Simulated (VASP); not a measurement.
# C in VASP: a series of runs

Runs on C. Level: LDA. Tasks: relaxation of shape and atoms at fixed volume.

Everything below comes from runs of VASP 6.6.1. Logs are shortened: lines on timing, memory, paths and dates and some standing lists are left out, and cuts for length are marked.

## (1) The cell of the first run

It takes space group Fmmm (No. 69, orthorhombic). The conventional cell has a = 2.418 Å, b = 4.186 Å, c = 6.476 Å, α = 90.00°, β = 90.00°, γ = 90.00°. Within 1.9 Å of C (site symmetry m2m) lie 3 C at 1.40 Å.

## (2) Relaxation of shape and atoms at fixed volume, LDA (8.19 Å³/atom)

INCAR reads:

```
SYSTEM = C
PREC     = Accurate       ! precision mode
ENCUT    = 600            ! plane-wave cutoff, eV
EDIFF    = 1E-6           ! SCF threshold, eV
ISMEAR   = 0              ! smearing method
SIGMA    = 0.1            ! smearing width, eV
LREAL    = .FALSE.        ! projectors in reciprocal space
LASPH    = .TRUE.         ! aspherical terms in the spheres
NELM     = 60             ! most SCF steps
ALGO     = Fast           ! electronic algorithm
ISIF     = 4              ! what is computed and relaxed
LWAVE    = .FALSE.        ! write WAVECAR
LCHARG   = .FALSE.        ! write CHGCAR
IBRION   = 2              ! ionic algorithm
NSW      = 50             ! ionic steps
EDIFFG   = -0.01          ! ionic threshold
```

KPOINTS reads:

```
regular mesh
0
G
  18 18 6
  0 0 0
```

POSCAR reads:

```
C
1.0
    1.2091652132     -2.0928125832      0.0000000000
    1.2091652132      2.0928125832      0.0000000000
    0.0000000000      0.0000000000      6.4756523938
C
4
Direct
    0.0832939706      0.9167060294      0.7500000000
    0.5832939706      0.4167060294      0.2500000000
    0.9167060294      0.0832939706      0.2500000000
    0.4167060294      0.5832939706      0.7500000000
```

Potentials or basis: VASP PAW LDA potentials, release 64 (C).

The run is started by

```console
> cat potpaw_LDA.64/C/POTCAR > POTCAR
> mpirun -np 1 vasp_std > vasp.out
```

OUTCAR:

```text
SYSTEM = C
   PREC = Accurate
   ENCUT = 600
   EDIFF = 1E-6
   ISMEAR = 0
   LREAL = .FALSE.
   LASPH = .TRUE.
   NELM = 60
   ISIF = 4
   IBRION = 2
   NSW = 50
   EDIFFG = -0.01

 ion  position               nearest neighbor table
   1  0.083  0.917  0.750-   4 1.40   4 1.40   4 1.40
   2  0.583  0.417  0.250-   3 1.40   3 1.40   3 1.40
   3  0.917  0.083  0.250-   2 1.40   2 1.40   2 1.40
   4  0.417  0.583  0.750-   1 1.40   1 1.40   1 1.40

  LATTYP: Found a base centered orthorhombic cell.
 ALAT       =     2.4183304264
 B/A-ratio  =     1.7307912602
 C/A-ratio  =     2.6777368068

  Lattice vectors:

 A1 = (   1.2091652132,  -2.0928125832,   0.0000000000)
 A2 = (   1.2091652132,   2.0928125832,   0.0000000000)
 A3 = (   0.0000000000,   0.0000000000,   6.4756523938)

Analysis of symmetry for initial positions (statically):
=====================================================================
 Subroutine PRICEL returns following result:

  LATTYP: Found a face centered orthorhombic cell.
 ALAT       =     2.4183304264
 B/A-ratio  =     1.7307912602
 C/A-ratio  =     2.6777368068

  Lattice vectors:

 A1 = (   0.0000000000,  -2.0928125832,  -3.2378261969)
 A2 = (   1.2091652132,   0.0000000000,  -3.2378261969)
 A3 = (   1.2091652132,  -2.0928125832,  -0.0000000000)

   2 primitive cells build up your supercell.

 Routine SETGRP: Setting up the symmetry group for a
 base centered orthorhombic supercell.

 Subroutine GETGRP returns: Found  8 space group operations
 (whereof  4 operations were pure point group operations)
 out of a pool of  8 trial point group operations.

The static configuration has the point symmetry C_2h.
 The point group associated with its full space group is D_2h.

Analysis of symmetry for dynamics (positions and initial velocities):
=====================================================================
 Subroutine PRICEL returns following result:

  LATTYP: Found a face centered orthorhombic cell.
 ALAT       =     2.4183304264
 B/A-ratio  =     1.7307912602
 C/A-ratio  =     2.6777368068

  Lattice vectors:

 A1 = (   0.0000000000,  -2.0928125832,  -3.2378261969)
 A2 = (   1.2091652132,   0.0000000000,  -3.2378261969)
 A3 = (   1.2091652132,  -2.0928125832,  -0.0000000000)

   2 primitive cells build up your supercell.

 Routine SETGRP: Setting up the symmetry group for a
 base centered orthorhombic supercell.

 Subroutine GETGRP returns: Found  8 space group operations
 (whereof  4 operations were pure point group operations)
 out of a pool of  8 trial point group operations.

The dynamic configuration has the point symmetry C_2h.
 The point group associated with its full space group is D_2h.

 Subroutine INISYM returns: Found  8 space group operations
 (whereof  4 operations are pure point group operations),
 and found     2 'primitive' translations

----------------------------------------------------------------------------------------

                                     Primitive cell

  volume of cell :      16.3870

  direct lattice vectors                    reciprocal lattice vectors
     0.000000000 -2.092812583 -3.237826197    -0.413508423 -0.238912937 -0.154424595
     1.209165213  0.000000000 -3.237826197     0.413508423  0.238912937 -0.154424595
     1.209165213 -2.092812583 -0.000000000     0.413508423 -0.238912937  0.154424595

  length of vectors
     3.855305823  3.456240587  2.417011589     0.501911907  0.501911907  0.501911907

  position of ions in fractional coordinates (direct lattice)
     0.333293971  0.166706029  0.833293971
     0.666706029  0.833293971  0.166706029

  ion indices of the primitive-cell ions
   primitive index   ion index
                 1           1
                 2           4

----------------------------------------------------------------------------------------

 KPOINTS: regular mesh

Automatic generation of k-mesh.
 Grid dimensions read from file:
 generate k-points for:   18   18    6

 Generating k-lattice:

  Cartesian coordinates                     Fractional coordinates (reciprocal lattice)
     0.022972690 -0.013272941  0.000000000     0.055555556  0.000000000  0.000000000
     0.022972690  0.013272941  0.000000000     0.000000000  0.055555556  0.000000000
     0.000000000  0.000000000  0.025737433     0.000000000  0.000000000  0.166666667

  Length of vectors
     0.026531405  0.026531405  0.025737433

  Shift w.r.t. Gamma in fractional coordinates (k-lattice)
     0.000000000  0.000000000  0.000000000

 Subroutine IBZKPT returns following result:
 ===========================================

 Found    364 irreducible k-points:

 Following reciprocal coordinates:
            Coordinates               Weight
  0.000000  0.000000  0.000000      1.000000
  0.055556  0.000000  0.000000      4.000000
  0.111111  0.000000  0.000000      4.000000
  0.166667  0.000000  0.000000      4.000000
  0.222222  0.000000  0.000000      4.000000
  0.277778  0.000000  0.000000      4.000000
[... 16 lines left out ...]
 -0.277778  0.055556  0.000000      4.000000
 -0.222222  0.055556  0.000000      4.000000
 [... further k-points ...]
   k-points           NKPTS =    364   k-points in BZ     NKDIM =    364   number of bands    NBANDS=     12
   number of dos      NEDOS =    301   number of ions     NIONS =      4
   total plane-waves  NPLWV =  21600
   dimension x,y,z NGX =    20 NGY =   20 NGZ =   54
   dimension x,y,z NGXF=    40 NGYF=   40 NGZF=  108
   ions per type =               4
   NGX,Y,Z   is equivalent  to a cutoff of  13.76, 13.76, 13.86 a.u.
   NGXF,Y,Z  is equivalent  to a cutoff of  27.51, 27.51, 27.73 a.u.
 SYSTEM =  C
   PREC   = accura    normal or accurate (medium, high low for compatibility)
   ISTART =      0    job   : 0-new  1-cont  2-samecut
   ICHARG =      2    charge: 1-file 2-atom 10-const
   ISPIN  =      1    spin polarized calculation?
   LNONCOLLINEAR =      F non collinear calculations
   LSORBIT =      F    spin-orbit coupling
   LASPH  =      T    aspherical Exc in radial PAW
   ENCUT  =  600.0 eV  44.10 Ry    6.64 a.u.   4.83  4.83 12.93*2*pi/ulx,y,z
   NELM   =     60;   NELMIN=  2; NELMDL= -5     # of ELM steps
   EDIFF  = 0.1E-05   stopping-criterion for ELM
   LREAL  =      F    real-space projection
   EDIFFG = -.1E-01   stopping-criterion for IOM
   NSW    =     50    number of steps for IOM
   IBRION =      2    ionic relax: 0-MD 1-quasi-New 2-CG
   NFREE  =      1    steps in history (QN), initial steepest desc. (CG)
   ISIF   =      4    stress and relaxation
   ISYM   =      2    0-nonsym 1-usesym 2-fastsym
   POTIM  = 0.5000    time-step for ionic-motion
   TEBEG  =    0.0;   TEEND  =   0.0 temperature during run
   PSTRESS=    0.0 pullay stress
   NELECT =      16.0000    total number of electrons
   NUPDOWN=      -1.0000    fix difference up-down
   EMIN   =  10.00;   EMAX   =-10.00  energy-range for DOS
   EFERMI =   0.00;   METHOD = LEGACY
   ISMEAR =     0;   SIGMA  =   0.10  broadening in eV -4-tet -1-fermi 0-gaus
   EFERMI_NEDOS =   21; number of points for ismear=-14 and -15
   IALGO  =     68    algorithm
   IMIX   =      4    mixing-type and parameters
     AMIX     =   0.40;   BMIX     =  1.00
     AMIX_MAG =   1.60;   BMIX_MAG =  1.00
  volume/ion in A,a.u.               =       8.19        55.29
  Fermi-wavevector in a.u.,A,eV,Ry     =   1.289056  2.435962 22.608317  1.661664
  Thomas-Fermi vector in A             =   2.420972
   LORBIT       =      0    0 simple, 1 ext, 2 COOP (PROOUT), +10 PAW based schemes
   GGA     = CA    functional components
   LHFCALC =     F    Hartree Fock is set to
   AEXX    =    0.0000 exact exchange contribution
   IVDW    =     0    specifies the selected vdW correction
   LEPSILON=     F    determine dielectric tensor
   LRPA    =     F    only Hartree local field effects (RPA)
 conjugate gradient relaxation of ions
 non-spin polarized calculation
 RMM-DIIS sequential band-by-band and
 Gauss-broadening in eV      SIGMA  =   0.10
  energy-cutoff  :      600.00
  volume of cell :       32.77
 maximum number of plane-waves:      1125
   NGX =  9   NGY =  9   NGZ = 25

--------------------------------------- Ionic step        1  -------------------------------------------

 number of electron      15.9999999 magnetization

 Free energy of the ion-electron system (eV)
  ---------------------------------------------------
  ext. energy  EPLUGINS =         0.00000000
  ---------------------------------------------------
  free energy    TOTEN  =       -40.40578329 eV

  energy without entropy =      -40.40548356  energy(sigma->0) =      -40.40563342

------------------------ aborting loop because EDIFF is reached ----------------------------------------

  FORCE on cell =-STRESS in cart. coord.  units (eV):
  Direction    XX          YY          ZZ          XY          YZ          ZX
  --------------------------------------------------------------------------------------
  -------------------------------------------------------------------------------------
  Total        3.3717728      3.3623800      0.1903474      0.0000000     -0.0000000      0.0000000
  in kB      164.8311853    164.3720139      9.3052476      0.0000000     -0.0000000      0.0000000
  external PRESSURE =     112.8361489 kB  Pullay stress =       0.0000000 kB
[... 61 lines left out ...]
  energy  without entropy=      -40.4349525206  energy(sigma->0) =      -40.43514904

--------------------------------------- Ionic step        3  -------------------------------------------

 number of electron      15.9999998 magnetization

 Free energy of the ion-electron system (eV)
  ---------------------------------------------------
  ext. energy  EPLUGINS =         0.00000000
  ---------------------------------------------------
  free energy    TOTEN  =       -40.43768032 eV

  energy without entropy =      -40.43730055  energy(sigma->0) =      -40.43749043

 E-fermi :   5.2629     XC(G=0): -11.1711

 val. band max:        5.2347416872   @ k =   0.3333   0.3333   0.5000
 cond. band min:       5.3780668951   @ k =   0.3333   0.3333   0.3333
 fundamental gap:      0.1433252079
 Fermi energy:         5.2629112444

 k-point     1 :       0.0000    0.0000    0.0000
  band No.  band energies     occupation
      1     -14.4828      2.00000
      2     -14.0038      2.00000
      3      -3.7911      2.00000
      4      -1.1214      2.00000
      5       2.2361      2.00000
      6       2.2725      2.00000
      7       2.2926      2.00000
      8       2.2985      2.00000
      9       9.5822      0.00000
     10      13.6666      0.00000
     11      13.7292      0.00000
     12      13.7867      0.00000
[... 331 lines left out ...]
 k-point    24 :      -0.2222    0.0556    0.0000
  band No.  band energies     occupation
      1     -13.5149      2.00000
      2     -13.0626      2.00000
      3      -2.6030      2.00000
      4      -0.7627      2.00000
      5      -0.6541      2.00000
      6      -0.0361      2.00000
      7       0.5931      2.00000
      8       0.6214      2.00000
      9      10.7277      0.00000
     10      13.7527      0.00000
     11      14.0141      0.00000
     12      14.0869      0.00000

 [... further k-points ...]
[... 5 lines left out ...]
  --------------------------------------------------------------------------------------
  -------------------------------------------------------------------------------------
  Total        0.4549286      0.4118269      0.4328524      0.0000000      0.0000000      0.0000000
  in kB       22.2394656     20.1324132     21.1602543      0.0000000      0.0000000      0.0000000
  external PRESSURE =      21.1773777 kB  Pullay stress =       0.0000000 kB
[... 19 lines left out ...]
  FREE ENERGIE OF THE ION-ELECTRON SYSTEM (eV)
  ---------------------------------------------------
  free  energy   TOTEN  =       -40.4376803222 eV

  energy  without entropy=      -40.4373005460  energy(sigma->0) =      -40.43749043

 reached required accuracy - stopping structural energy minimisation
```

Wall time 7.9 min (1 thread of Oxide Virtual Turin-like, shared host); peak memory 0.21 GiB.

What came out:

* Free energy: -40.4377 eV
* Energy gained by relaxing: 8.0 meV/atom
* Ionic steps: 3
* Pressure after relaxing: 2.1 GPa
* Largest force after relaxing: 0.005 eV/Å
* Band gap on the k mesh: zero (filled and empty bands touch)

Forces on the atoms (eV/Å):
```
C    0.000 -0.005  0.000
C    0.000 -0.005  0.000
C    0.000  0.005  0.000
C    0.000  0.005  0.000
```

Stress tensor (GPa, compression positive):
```
2.22 0.00 0.00
0.00 2.01 0.00
0.00 0.00 2.12
```

The path:
```csv
step,energy change (eV),largest force (eV/Å),pressure (GPa),volume (Å³)
1,0.0000,0.0014,11.28,32.77
2,-0.0296,0.0061,-0.28,32.77
3,-0.0319,0.0045,2.12,32.77
```

Final structure:
```
C
1.0
     1.22150   -2.11398    0.00000
     1.22150    2.11398    0.00000
     0.00000    0.00000    6.34606
C
4
Direct
  0.08328 0.91672 0.75000
  0.58328 0.41672 0.25000
  0.91672 0.08328 0.25000
  0.41672 0.58328 0.75000
```

Levels at points of the mesh, in eV from the Fermi level:
| k point | band 4 | band 5 | band 6 | band 7 | band 8 | band 9 | band 10 | band 11 | band 12 |
| --- | --- | --- | --- | --- | --- | --- | --- | --- | --- |
| (0.00, 0.00, 0.00) | -6.38 | -3.03 | -2.99 | -2.97 | -2.96 | 4.32 | 8.40 | 8.47 | 8.52 |
| (0.50, 0.00, 0.00) | -13.28 | -6.45 | -6.45 | -2.62 | -2.62 | 1.97 | 1.97 | 7.76 | 7.76 |
| (0.50, 0.50, 0.00) | -13.17 | -6.51 | -6.42 | -3.36 | -1.35 | 0.65 | 2.72 | 7.43 | 8.05 |
| (0.00, 0.00, 0.50) | -7.87 | -3.00 | -3.00 | -2.98 | -2.98 | 7.45 | 7.46 | 8.48 | 8.48 |
| (0.50, 0.00, 0.50) | -13.31 | -6.45 | -6.45 | -2.44 | -2.44 | 1.56 | 1.56 | 7.75 | 7.75 |
| (0.50, 0.50, 0.50) | -13.31 | -6.46 | -6.46 | -2.43 | -2.43 | 1.58 | 1.58 | 7.73 | 7.73 |

## (3) Relaxation of shape and atoms at fixed volume, LDA (8.45 Å³/atom)

This run uses another cell than the first one, of 8.45 Å³/atom.

INCAR reads:

```
PREC     = Accurate       # precision mode
ENCUT    = 600            # plane-wave cutoff, eV
EDIFF    = 1E-6           # SCF threshold, eV
ISMEAR   = 0              # smearing method
SIGMA    = 0.1            # smearing width, eV
LREAL    = False          # projectors in reciprocal space
LASPH    = True           # aspherical terms in the spheres
NELM     = 60             # most SCF steps
ALGO     = Fast           # electronic algorithm
ISIF     = 4              # what is computed and relaxed
LWAVE    = False          # write WAVECAR
LCHARG   = False          # write CHGCAR
GGA      = CA             # functional
IBRION   = 2              # ionic algorithm
NSW      = 50             # ionic steps
EDIFFG   = -0.01          # ionic threshold
```

KPOINTS reads:

```
regular mesh
0
Gamma
  18 18 6
```

POSCAR reads:

```
C
1.0
    1.2104227559     -2.0953538393      0.0000000000
    1.2104227559      2.0953538393      0.0000000000
    0.0000000000      0.0000000000      6.6672837608
C
4
Direct
    0.0833017589      0.9166982411      0.7500092796
    0.5833017589      0.4166982411      0.2499907204
    0.9166982411      0.0833017589      0.2499907204
    0.4166982411      0.5833017589      0.7500092796
```

Potentials or basis: VASP PAW LDA potentials, release 64 (C).

The run is started by

```console
> cat potpaw_LDA.64/C/POTCAR > POTCAR
> mpirun -np 1 vasp_std > vasp.out
```

Wall time 5.8 min (1 thread of Oxide Virtual Turin-like, shared host); peak memory 0.21 GiB.

The run converged. Its results:

* Free energy: -40.4493 eV
* Energy gained by relaxing: 7.8 meV/atom
* Ionic steps: 3
* Pressure after relaxing: 0.6 GPa
* Band gap on the k mesh: zero (filled and empty bands touch)

Stress tensor (GPa, compression positive):
```
0.68 0.00 0.00
0.00 0.55 0.00
0.00 0.00 0.64
```

Step by step:
| step | energy change (eV) | largest force (eV/Å) | pressure (GPa) | volume (Å³) |
| --- | --- | --- | --- | --- |
| 1 | 0.0000 | 0.0010 | 9.59 | 33.82 |
| 2 | -0.0295 | 0.0026 | -1.43 | 33.82 |
| 3 | -0.0313 | 0.0018 | 0.62 | 33.82 |

Final structure:
```
C
1.0
     1.22281   -2.11667    0.00000
     1.22281    2.11667    0.00000
     0.00000    0.00000    6.53326
C
4
Direct
  0.08329 0.91671 0.75001
  0.58329 0.41671 0.24999
  0.91671 0.08329 0.24999
  0.41671 0.58329 0.75001
```

Levels at points of the mesh, in eV from the Fermi level:
```tsv
k point	band 5	band 6	band 7	band 8	band 9	band 10	band 11	band 12
(0.00, 0.00, 0.00)	-3.00	-2.98	-2.96	-2.96	4.05	8.42	8.47	8.51
(0.50, 0.00, 0.00)	-6.42	-6.42	-2.54	-2.54	1.92	1.92	7.75	7.75
(0.50, 0.50, 0.00)	-6.47	-6.40	-3.20	-1.48	0.77	2.62	7.47	7.98
(0.00, 0.00, 0.50)	-2.98	-2.98	-2.97	-2.97	6.93	6.93	8.47	8.48
(0.50, 0.00, 0.50)	-6.42	-6.42	-2.40	-2.40	1.59	1.59	7.74	7.74
(0.50, 0.50, 0.50)	-6.44	-6.44	-2.40	-2.40	1.60	1.60	7.72	7.72
```

The gap in the log of VASP goes by the Fermi energy; the results here count the filled bands.